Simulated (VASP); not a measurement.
Here is a VASP 6.6.1 calculation.

File POSCAR:

```
Cu2O
1.0
    4.3160590603      0.0000000000      0.0000000000
    0.0000000000      4.3160590603      0.0000000000
    0.0000000000      0.0000000000      4.3160590603
Cu O
4 2
Direct
    0.7500000000      0.2500000000      0.7500000000
    0.7500000000      0.7500000000      0.2500000000
    0.2500000000      0.7500000000      0.7500000000
    0.2500000000      0.2500000000      0.2500000000
    0.5000000000      0.5000000000      0.5000000000
    0.0000000000      0.0000000000      0.0000000000
```

File INCAR.step1:

```
SYSTEM = Cu2O
ALGO     = Normal         ! electronic algorithm
EDIFF    = 1E-5           ! SCF threshold, eV
ENCUT    = 660            ! plane-wave cutoff, eV
GGA      = PE             ! functional
GGA_COMPAT= .FALSE.      
ISMEAR   = -1             ! smearing method
LASPH    = .TRUE.         ! aspherical terms in the spheres
LCHARG   = .FALSE.        ! write CHGCAR
LREAL    = .FALSE.        ! projectors in reciprocal space
LWAVE    = .TRUE.         ! write WAVECAR
NBANDS   = 37             ! bands
NELM     = 120            ! most SCF steps
PREC     = Accurate       ! precision mode
SIGMA    = 0.05           ! smearing width, eV
```

File INCAR.step2:

```
SYSTEM = Cu2O
ALGO     = Normal         ! electronic algorithm
BPARAM   = 11.95        
CPARAM   = 0.0093       
EDIFF    = 1E-6           ! SCF threshold, eV
ENCUT    = 660            ! plane-wave cutoff, eV
GGA_COMPAT= .FALSE.      
ISIF     = 2              ! what is computed and relaxed
ISMEAR   = -1             ! smearing method
ISTART   = 1            
IVDW_NL  = 2            
LASPH    = .TRUE.         ! aspherical terms in the spheres
LCHARG   = .FALSE.        ! write CHGCAR
LMIXTAU  = .TRUE.       
LREAL    = .FALSE.        ! projectors in reciprocal space
LUSE_VDW = .TRUE.       
LWAVE    = .FALSE.        ! write WAVECAR
METAGGA  = R2SCAN         ! meta-GGA
NBANDS   = 37             ! bands
NELM     = 120            ! most SCF steps
PREC     = Accurate       ! precision mode
SIGMA    = 0.05           ! smearing width, eV
```

Contents of KPOINTS:

```
k-points
0
G
  6 6 6
  0 0 0
```

Potentials or basis: VASP PAW PBE potentials, release 64 (Cu, O).

The run is started by

```console
$ cat potpaw_PBE.64/Cu/POTCAR potpaw_PBE.64/O/POTCAR > POTCAR
$ cp INCAR.step1 INCAR
$ mpirun -np 1 vasp_std > vasp.out
$ cp INCAR.step2 INCAR
$ mpirun -np 1 vasp_std > vasp.out
```

Q: Predict the pressure.

A: -6.2 GPa.

Q: Predict the band gap on the k mesh.

A: 0.67 eV.

Caveat: the cell stands under tension; semilocal functionals underestimate gaps, and a narrow one can read as zero; the PAW data sets were made with another functional, which shifts forces and pressure a little. r2SCAN opens gaps a little over a GGA but as a rule still falls short of measured ones.

Cost: the VASP run behind this (6 atoms in its input) took 7.4 min of wall time on one MPI rank of AMD EPYC 7R13. The host was shared, so the time is rough.
